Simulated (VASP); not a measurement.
Here is a VASP 6.6.1 calculation.

The input INCAR:

```
SYSTEM = Zn3SnO
PREC = Accurate
ENCUT = 600
EDIFF = 1E-7
ISMEAR = 0
SIGMA = 0.1
LREAL = .FALSE.
LASPH = .TRUE.
NELM = 120
ALGO = Normal
ISIF = 3
LWAVE = .FALSE.
LCHARG = .FALSE.
GGA = PE
IBRION = 2
NSW = 100
EDIFFG = -0.01
GGA_COMPAT = .FALSE.
NELMIN = 4
```

Contents of KPOINTS:

```
Automatic mesh
0
G
  6 10 6
  0 0 0
```

The input POSCAR:

```
Zn3SnO
1.0
    4.9642673624      0.0000000000      0.0000000000
    0.0000000000      3.2048229685      0.0000000000
   -0.3517039714      0.0000000000      5.4459224037
Zn Sn O
3 1 1
Direct
    0.3116476050      0.5000000000      0.5041230849
    0.6193100292      0.0000000000      0.9517504825
    0.8859296021      0.0000000000      0.4029522437
    0.1179915076      0.5000000000      0.0021889660
    0.5551222960      0.0000000000      0.5789832130
```

Potentials or basis: VASP PAW PBE potentials, release 64 (Zn, Sn_d, O).

Run with:

```bash
$ cat potpaw_PBE.64/Zn/POTCAR potpaw_PBE.64/Sn_d/POTCAR potpaw_PBE.64/O/POTCAR > POTCAR
$ mpirun -np 1 vasp_std > vasp.out
```

(1) Predict the space group after relaxing (to 0.1 Å).

(2) What does it give for the relaxed volume?

(3) What does it give for the relaxed cell?

(4) Predict the band gap on the k mesh.

## Answers

(1) Pm (No. 6).

(2) 17.55 Å³/atom.

(3) a = 4.900 Å, b = 3.204 Å, c = 5.598 Å, α = 90.00°, β = 93.33°, γ = 90.00°.

(4) zero (bands 28 and 29 overlap by 2.17 eV).

Caveat: spin-orbit coupling is left out, which moves the levels of the heavy elements.

The PBE cell relaxation behind this (5 atoms in its input) took 42 min on one MPI rank of Intel Xeon Platinum 8259CL (Skylake/Cascade Lake). The host was shared, so the time is rough.
